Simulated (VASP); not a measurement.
The system is Fe.

```xyz
1
Lattice="2.3343 0.0000 0.0000 0.0000 2.3343 0.0000 0.0000 0.0000 2.3343" Properties=species:S:1:pos:R:3 pbc="T T T"
Fe    0.0000    0.0000    0.0000
```

| Quantity | Value |
| --- | --- |
| Program | VASP 6.6.1 |
| Task | relaxation of cell and atoms |
| Functional | revPBE |
| Potentials or basis | VASP PAW PBE potentials, release 64 (Fe_sv) |
| Cutoff | 600 eV |
| k mesh | 13 × 13 × 13 |
| Occupations | fermi-dirac, width 0.1 eV |
| Spin | no spin polarisation |

At the start: pressure -14.3 GPa; volume 12.72 Å³/atom.

Question: Where does the relaxation end?

Answer: Over 4 steps the energy falls by 47.5 meV/atom and the volume is 11.73 Å³/atom (-7.8 %); space group Pm-3m (No. 221, to 0.05 Å).

Step by step:
| step | energy change (eV) | largest force (eV/Å) | pressure (GPa) | volume (Å³) |
| --- | --- | --- | --- | --- |
| 1 | 0.0000 | 0.0000 | -14.33 | 12.72 |
| 2 | 0.0185 | 0.0000 | 23.03 | 10.74 |
| 3 | -0.0475 | 0.0000 | -0.34 | 11.75 |
| 4 | -0.0475 | 0.0000 | 0.04 | 11.73 |

Final structure:
```cif
data_structure
_symmetry_space_group_name_H-M 'P 1'
_symmetry_Int_Tables_number 1
_cell_length_a 2.2722
_cell_length_b 2.2722
_cell_length_c 2.2722
_cell_angle_alpha 90.000
_cell_angle_beta 90.000
_cell_angle_gamma 90.000
_cell_volume 11.73
loop_
_atom_site_label
_atom_site_type_symbol
_atom_site_fract_x
_atom_site_fract_y
_atom_site_fract_z
_atom_site_occupancy
Fe1 Fe 0.00000 0.00000 0.00000 1
```

Caveat: the PAW data sets were made with another functional, which shifts forces and pressure a little; the run has no spin polarisation.

Run time: the revPBE cell relaxation behind this took 29 s of wall time on one MPI rank of Intel Xeon 6975P-C (Granite Rapids). Launch command: `mpirun -np 1 vasp_std > vasp.out`. The host was shared, so the time is rough.
